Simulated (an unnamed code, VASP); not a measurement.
Two plane-wave programs on Pt

INCAR

```
ALGO = Normal ; EDIFF = 1E-7
EDIFFG = -0.04 ; ENCUT = 600
GGA = PE ; IBRION = 2
ISIF = 3 ; ISMEAR = 0
LASPH = T ; LCHARG = F
LREAL = F ; LWAVE = F
NELM = 60 ; NSW = 90
PREC = Accurate ; SIGMA = 0.1
```

Contents of KPOINTS:

```
k-points
0
Gamma
  4 4 6
```

Contents of POSCAR:

```
Pt
1.0
    2.6836308800     -2.7811111200      0.0000000000
    2.6836308800      2.7811111200      0.0000000000
    0.0000000000      0.0000000000      3.5619719700
Pt
2
Direct
    0.7500000000      0.2500000000      0.6313953000
    0.2500000000      0.7500000000      0.3686047000
```

Input for the unnamed code:

```yaml
crystal:
  lattice:
    - [2.68363088, -2.78111112, 0.0]
    - [2.68363088, 2.78111112, 0.0]
    - [0.0, 0.0, 3.56197197]
  atoms:
    - { symbol: Pt, position: [0.75, 0.25, 0.6313953] }
    - { symbol: Pt, position: [0.25, 0.75, 0.3686047] }
basis:
  ecutwfc: 420
kpoints:
  mp_grid: { grid: [4, 4, 6] }
hamiltonian:
  xc: pbe
scf:
  occupations: { method: gaussian, width: 0.1 }
  lower_state_search: "off"
output:
  forces: true
  stress: true
  eigenvalues: true
relax:
  adjacent_minimum: "off"
  f_tol: 0.04
  max_steps: 70
  cell: { stress_tol: 0.4 }
```

Alike in both runs: task relaxation of cell and atoms; functional PBE; k mesh 4 × 4 × 6; occupations gaussian, width 0.1 eV; no spin polarisation.

```csv
,VASP,unnamed code
version,VASP 6.6.1,unnamed code
potentials or method,"VASP PAW PBE potentials, release 64 (Pt), cutoff 600 eV","scalar-relativistic, plane waves, PAW"
valence electrons in the cell,20,36
```

|  | VASP | unnamed code | unnamed code less VASP |
| --- | --- | --- | --- |
| gap on the k mesh at the Fermi level, each at its own relaxed structure (eV) | none | none | - |
| relaxed volume (Å³/atom) | 15.78 | 15.80 | +0.017 |
| relaxed cell length with the largest relative difference (Å) | 3.401 | 3.402 | +0.0016 |

A gap of «none» marks a metal or a gap that the smearing closes. VASP's potentials hold 20 valence electrons a cell and the unnamed code's 36, so a difference there can come from the potentials and not from the codes.

The k mesh is coarse, so the values compare programs but aren't converged. Spin-orbit coupling is off throughout. Noted on VASP's run: the volume moved by over 15 %.

How long it took:

- unnamed code: 36 s of wall time on 1 thread of an Intel Xeon at 2.5 GHz (Skylake/Cascade Lake), started by `dft run input.yaml --threads 1 --pin off --max-ram 2560MiB --backend cpu --events-out ev --progress --plain --runs-dir out`.

Each run was timed once on a shared host, so it is rough. The unnamed code's time covers its whole relaxation, of 11 steps. The unnamed code was a development build. These times show the scale of the cost.
